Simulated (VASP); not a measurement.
Cr:

```
Cr
1.0
     0.00000    1.81674    1.81674
     1.81674    0.00000    1.81674
     1.81674    1.81674    0.00000
Cr
1
Direct
  0.00000 0.00000 0.00000
```

```yaml
Program: VASP 6.6.1
Task: relaxation of cell and atoms
Functional: LDA
Potentials_or_basis: VASP PAW LDA potentials, release 64 (Cr_pv)
Cutoff: 500 eV
k_mesh: 15 × 15 × 15
Occupations: fermi-dirac, width 0.1 eV
Spin: no spin polarisation
```

At the start: pressure -17.5 GPa; volume 11.99 Å³/atom.

Task: How do energy, volume and symmetry change on relaxing?

Result: Over 4 steps the energy falls by 49.3 meV/atom and the volume is 11.15 Å³/atom (-7.1 %); space group Fm-3m (No. 225, to 0.05 Å).

Step by step:
```
step  energy change (eV)  largest force (eV/Å)  pressure (GPa)  volume (Å³)
   1              0.0000                0.0000          -17.45        11.99
   2              0.1053                0.0000           43.04         9.87
   3             -0.0492                0.0000           -0.72        11.17
   4             -0.0493                0.0000           -0.10        11.15
```

Final structure:
```
Cr
1.0
     0.00000    1.77295    1.77295
     1.77295    0.00000    1.77295
     1.77295    1.77295    0.00000
Cr
1
Direct
  0.00000 0.00000 0.00000
```

Caveat: the run has no spin polarisation.

Timing: the LDA cell relaxation behind this needed 41 s (wall time) on one MPI rank of Intel Xeon Platinum 8259CL (Skylake/Cascade Lake). Command: `mpirun -np 1 vasp_std > vasp.out`. The host was shared, so the time is rough.
